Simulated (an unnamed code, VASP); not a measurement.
## GaP in VASP and in the unnamed code

```
CELL_PARAMETERS angstrom
1.94744 1.12436 5.71911
-1.94744 1.12436 5.71911
0.00000 -2.24871 5.71911
ATOMIC_POSITIONS crystal
Ga 0.43558 0.43558 0.43558
Ga 0.56442 0.56442 0.56442
P 0.05751 0.05751 0.05751
P 0.94249 0.94249 0.94249
```

Alike in both runs: task single point; functional PBE; k mesh 9 × 9 × 9; occupations gaussian, width 0.05 eV; no spin polarisation.

```csv
,VASP,unnamed code
version,VASP 6.6.1,unnamed code
potentials or method,"VASP PAW PBE potentials, release 64 (Ga_d, P)","scalar-relativistic, plane waves, PAW"
plane-wave cutoff (eV),520,420
valence electrons in the cell,36,36
```

```csv
,VASP,unnamed code,unnamed code less VASP
gap on the k mesh at the Fermi level (eV),0.35,0.36,+0.011
least direct gap on the mesh (eV),0.35,0.36,+0.011
pressure (GPa),14.2,14.3,+0.12
"traceless stress, the component that is largest in VASP (GPa)",25.20,25.41,+0.208
rms of the force components (eV/Å),1.594,1.630,+0.0358
```

Atom by atom the forces differ by 0.039 eV/Å (rms over components). With one functional, cell and mesh, what is left measures potentials, basis and numerics.

Cost of the runs:

|  | VASP | unnamed code |
| --- | --- | --- |
| wall time | not given | 11 s |
| run on | 1 core | 1 thread |
| processor | AMD EPYC 9R45 (Zen 5) | Intel Xeon Platinum 8259CL (Skylake/Cascade Lake) |
| launch command | `mpirun -np 1 vasp_std > vasp.out` | `dft run input.yaml --threads 1 --pin off --max-ram 2048MiB --backend cpu --events-out ev --progress --plain --runs-dir out` |

Each run was timed once on a host shared with other jobs, which can slow it. A run may also have computed things that aren't shown. The unnamed code was a development build.
